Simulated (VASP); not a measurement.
**CdSe: single point with r2SCAN**

CdSe:

```
Cd Se
1.0
     0.00000    3.05821    3.05821
     3.05821    0.00000    3.05821
     3.05821    3.05821    0.00000
Cd Se
1 1
Cartesian
  0.0000 0.0000 0.0000
  1.5291 1.5291 1.5291
```

| Item | Value |
| --- | --- |
| Program | VASP 6.6.1 |
| Task | single point |
| Functional | r2SCAN |
| Potentials or basis | VASP PAW PBE potentials, release 64 (Cd, Se) |
| Cutoff | 550 eV |
| k mesh | 5 × 5 × 5 |
| Occupations | tetrahedron |
| Spin | no spin polarisation |

```
Pressure               : 0.7 GPa
Band gap on the k mesh : 1.04 eV
```

Levels at points of the mesh, in eV from the valence-band top:
```csv
k point,band 6,band 7,band 8,band 9,band 10,band 11,band 12,band 13
"(0.00, 0.00, 0.00)",-7.74,0.00,0.00,0.00,1.04,6.47,6.47,6.47
```

Wall time 63 s on 1 thread of Intel(R) Xeon(R) Processor (Emerald Rapids), on a shared host, peak memory 0.22 GiB.

Caveat: the PAW data sets were made with another functional, which shifts forces and pressure a little.
